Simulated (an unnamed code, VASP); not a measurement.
## Two plane-wave programs on SiC

```xyz
4
Lattice="3.2205 0.0000 0.0000 -1.6102 2.7890 0.0000 0.0000 0.0000 4.8787" Properties=species:S:1:pos:R:3 pbc="T T T"
Si    0.0000    1.8593    0.0020
Si    1.6102    0.9297    2.4414
C     0.0000    1.8593    1.8763
C     1.6102    0.9297    4.3156
```

Alike in both runs: functional LDA; k mesh 12 × 12 × 6; occupations gaussian, width 0.05 eV; no spin polarisation.

The unnamed code relaxed the structure, and its values are those at the end. VASP's run is a single point on that final structure, the one shown.

|  | VASP | unnamed code |
| --- | --- | --- |
| version | VASP 6.6.1 | unnamed code |
| potentials or method | VASP PAW LDA potentials, release 64 (Si, C), cutoff 520 eV | scalar-relativistic, plane waves, PAW |
| valence electrons in the cell | 16 | 16 |

VASP gave:

| Property | Result |
| --- | --- |
| gap on the k mesh at the Fermi level (eV) | 1.64 |
| least direct gap on the mesh (eV) | 2.73 |
| pressure (GPa) | -14.4 |

Task: What did the unnamed code give for the same quantities?

Result: gap on the k mesh at the Fermi level (eV): 1.66; least direct gap on the mesh (eV): 2.73; pressure (GPa): -14.8.

LDA's correlation is that of Perdew and Zunger in VASP and of Perdew and Wang (1992) in the unnamed code. The unnamed code's warnings: stress scf threshold loose.

Run times:

|  | unnamed code | VASP |
| --- | --- | --- |
| wall time | 42 s | not given |
| run on | 1 thread | 1 core |
| processor | Arm Neoverse N1 | Intel Xeon Platinum 8175M (Skylake/Cascade Lake) |
| launch command | `dft run input.yaml --threads 1 --pin off --max-ram 2048MiB --backend cpu --events-out ev --progress --plain --runs-dir out` | `mpirun -np 1 vasp_std > vasp.out` |

Each run was timed once on a shared host, so it is rough. The unnamed code's time covers its whole relaxation, of 4 steps. The unnamed code was a development build. These times show the scale of the cost.
